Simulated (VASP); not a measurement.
Input of a VASP 6.6.1 run:

Contents of INCAR:

```
SYSTEM = CoO
  ALGO = Normal
  EDIFF = 1E-7
  ENCUT = 520
  GGA = PS
  ISIF = 2
  ISMEAR = 0
  LASPH = .True.
  LCHARG = .False.
  LREAL = .False.
  LWAVE = .False.
  NBANDS = 23
  NELM = 100
  PREC = Accurate
  SIGMA = 0.1
```

File KPOINTS:

```
k-points
0
Gamma
  18 18 10
  0 0 0
```

Contents of POSCAR:

```
CoO
1.0
    2.8133306830      0.0000000000      0.0000000000
   -1.4066653415      2.4364158407      0.0000000000
    0.0000000000      0.0000000000      4.8496257328
Co O
2 2
Direct
    0.0000000000      0.0000000000      0.0000000000
    0.0000000000      0.0000000000      0.5000000000
    0.3333333333      0.6666666667      0.2500000000
    0.6666666667      0.3333333333      0.7500000000
```

Potentials or basis: VASP PAW PBE potentials, release 64 (Co, O).

The run is started by

```bash
$ cat potpaw_PBE.64/Co/POTCAR potpaw_PBE.64/O/POTCAR > POTCAR
$ mpirun -np 1 vasp_std > vasp.out
```

Task: Estimate the band gap on the k mesh.

Result: Zero (band 15 reaches 10.38 eV, above the bottom of band 16 at 9.52 eV).

Task: Predict the pressure.

Result: -0.1 GPa.

Caveat: the PAW data sets were made with another functional, which shifts forces and pressure a little; the run has no spin polarisation; semilocal functionals often make such compounds metallic where correlation or magnetic order opens a gap, which also shifts bond lengths. With open d or f shells a metallic result of PBEsol can be an artefact of self-interaction; +U or a hybrid may open a gap.

Cost: the PBEsol single point behind this (4 atoms in its input) needed 2.1 min of wall time on one MPI rank of Intel Xeon Platinum 8259CL (Skylake/Cascade Lake). The host was shared with other jobs, which can slow a run.
